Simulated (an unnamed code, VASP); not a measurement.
## Two plane-wave programs on Ni

The input INCAR:

```
PREC     = Accurate       # precision mode
ENCUT    = 600            # plane-wave cutoff, eV
EDIFF    = 1E-6           # SCF threshold, eV
ISMEAR   = -1             # smearing method
SIGMA    = 0.1            # smearing width, eV
LREAL    = F              # projectors in reciprocal space
LASPH    = T              # aspherical terms in the spheres
NELM     = 120            # most SCF steps
ALGO     = Normal         # electronic algorithm
ISIF     = 2              # what is computed and relaxed
LWAVE    = F              # write WAVECAR
LCHARG   = T              # write CHGCAR
LELF     = T              # ELF
LVHAR    = T            
NBANDS   = 11             # bands
GGA_COMPAT= F
```

KPOINTS

```
regular mesh
0
Gamma
  16 16 16
```

POSCAR

```
Ni
1.0
    0.0000000000      1.7104399105      1.7104399105
    1.7104399105      0.0000000000      1.7104399105
    1.7104399105      1.7104399105      0.0000000000
Ni
1
Direct
    0.0000000000      0.0000000000      0.0000000000
```

Input for the unnamed code:

```yaml
crystal:
  lattice:
    - [0.0, 1.7104399105, 1.7104399105]
    - [1.7104399105, 0.0, 1.7104399105]
    - [1.7104399105, 1.7104399105, 0.0]
  atoms:
    - { symbol: Ni, position: [0.0, 0.0, 0.0] }
hamiltonian:
  xc: lda
  pseudopotentials:
    kind: paw
    paw:
      Ni: "pseudopotentials/Ni.paw"
basis:
  ecutwfc: 420
  fft_grid_basis: typed
kpoints:
  mp_grid: { grid: [16, 16, 16], shift: [0, 0, 0] }
magnetization:
  spin_polarized: false
scf:
  occupations: { method: fermi_dirac, width: 0.1 }
  lower_state_search: "off"
output:
  stress: true
  write_density: true
  write_potential: true
  elf: true
  volumetric_format: npy
```

Alike in both runs: task single point; functional LDA; k mesh 16 × 16 × 16; occupations fermi-dirac, width 0.1 eV; no spin polarisation.

```csv
,VASP,unnamed code
version,VASP 6.6.1,unnamed code
potentials or method,"VASP PAW LDA potentials, release 64 (Ni), cutoff 600 eV","plane waves (420 eV) with PAW, scalar-relativistic"
valence electrons in the cell,10,18
```

```csv
,VASP,unnamed code,unnamed code less VASP
pressure (GPa),0.0,0.1,+0.16
```

LDA's correlation is that of Perdew and Zunger in VASP and of Perdew and Wang (1992) in the unnamed code. VASP's potentials hold 10 valence electrons a cell and the unnamed code's 18, so a difference there can come from the potentials and not from the codes.

Cost of the runs:

- unnamed code: 1.3 s of wall time on 2 threads of an Arm Neoverse V1, started by `dft run input.yaml --threads 2 --pin off --max-ram 5120MiB --backend cpu --events-out ev --progress --plain --runs-dir out`.

Each time is that of a single run on a host shared with other jobs, which can slow it. A run may also have computed things that aren't shown. The unnamed code was a development build. These times show the scale of the cost.
